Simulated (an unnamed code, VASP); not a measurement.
# One calculation of Ag, two programs

```
Ag
1.0
    -2.66089    2.66089    1.39501
     2.66089   -2.66089    1.39501
     2.66089    2.66089   -1.39501
Ag
2
Direct
  0.62500 0.87500 0.75000
  0.37500 0.12500 0.25000
```

Change from the starting cell: volume scaled by 1, norm-conserving files.

Alike in both runs: task single point; functional PBE; k mesh 15 × 15 × 15; occupations fermi-dirac, width 0.1 eV; no spin polarisation.

|  | VASP | unnamed code |
| --- | --- | --- |
| version | VASP 6.6.1 | unnamed code |
| potentials or method | VASP PAW PBE potentials, release 64 (Ag) | scalar-relativistic |
| plane-wave cutoff (eV) | 520 | 960 |
| valence electrons in the cell | 22 | 38 |

VASP gave:

| Property | Result |
| --- | --- |
| pressure (GPa) | -0.1 |

Estimate the unnamed code's values.

pressure (GPa): 0.0.

VASP's potentials hold 22 valence electrons a cell and the unnamed code's 38, so a difference there can come from the potentials and not from the codes.

Run times:

|  | VASP | unnamed code |
| --- | --- | --- |
| wall time | not given | 11 s |
| run on | 1 core | 1 thread |
| processor | Intel Xeon 6975P-C (Granite Rapids) | AMD EPYC 9R45 (Zen 5) |
| launch command | `mpirun -np 1 vasp_std > vasp.out` | `dft run input.yaml --threads 1 --pin off --max-ram 2048MiB --backend cpu --events-out ev --progress --plain --runs-dir out` |

Each time is that of a single run on a shared host, so it is rough. A run may also have computed things that aren't shown. The unnamed code was a development build. These times show the scale of the cost.
